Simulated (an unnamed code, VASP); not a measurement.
**Ir: VASP beside the unnamed code**

```
Ir
1.0
     0.00000    1.92255    1.92255
     1.92255    0.00000    1.92255
     1.92255    1.92255    0.00000
Ir
1
Direct
  0.00000 0.00000 0.00000
```

Alike in both runs: functional r2SCAN; k mesh 24 × 24 × 24; occupations fermi-dirac, width 0.1 eV; no spin polarisation.

The unnamed code relaxed the structure, and its values are those at the end. VASP's run is a single point on that final structure, the one shown.

```csv
,VASP,unnamed code
version,VASP 6.6.1,unnamed code
potentials or method,"VASP PAW PBE potentials, release 64 (Ir_sv_GW)","PAW with the unnamed code's default frozen-core files, scalar-relativistic"
plane-wave cutoff (eV),620,500
valence electrons in the cell,17,17
```

|  | VASP | unnamed code | unnamed code less VASP |
| --- | --- | --- | --- |
| pressure (GPa) | -0.9 | 0.0 | +0.93 |

VASP's potentials were made for PBE, not for r2SCAN.

Spin-orbit coupling is off throughout.

How long it took:

- unnamed code: 16 s of wall time on 2 threads of an AMD EPYC 7B13 (Zen 3), started by `dft run input.yaml --threads 2 --pin off --max-ram 10240MiB --backend cpu --events-out ev --progress --plain --runs-dir out`.

Each run was timed once on a host shared with other jobs, which can slow it. The unnamed code's time covers its whole relaxation, of 5 steps. The unnamed code was a development build.
